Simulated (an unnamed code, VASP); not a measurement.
Two plane-wave programs on HfS2

```
S Hf
1.0
     3.61785    0.00000    0.00000
    -1.80893    3.13315    0.00000
     0.00000    0.00000   22.48000
S Hf
2 1
Cartesian
  0.0000 2.0888 7.6098
  1.8089 1.0444 10.5241
  0.0000 0.0000 9.0635
```

Alike in both runs: task single point; functional PBE; dispersion D3(BJ); k mesh 12 × 12 × 1; occupations gaussian, width 0.04 eV; no spin polarisation.

|  | VASP | unnamed code |
| --- | --- | --- |
| version | VASP 6.6.1 | unnamed code |
| potentials or method | VASP PAW PBE potentials, release 64 (S, Hf_pv), cutoff 400 eV | scalar-relativistic, plane waves, PAW |
| valence electrons in the cell | 22 | 38 |

The unnamed code gave:

- gap on the k mesh at the Fermi level (eV): 1.20
- least direct gap on the mesh (eV): 2.06
- rms of the force components (eV/Å): 0.027

Q: What did VASP give for the same quantities?

A: gap on the k mesh at the Fermi level (eV): 1.22; least direct gap on the mesh (eV): 2.08; rms of the force components (eV/Å): 0.046.

VASP's potentials hold 22 valence electrons a cell and the unnamed code's 38, so a difference there can come from the potentials and not from the codes.

Neither program's run includes spin-orbit coupling.

Run times:

- unnamed code: 10 s of wall time on 2 threads of an Intel Xeon Platinum 8259CL (Skylake/Cascade Lake), started by `dft run input.yaml --threads 2 --pin off --max-ram 5120MiB --backend cpu --events-out ev --progress --plain --runs-dir out`.

Each time is that of a single run on a shared host, so it is rough. A time includes anything else that the run computed. The unnamed code was a development build. These times show the scale of the cost.
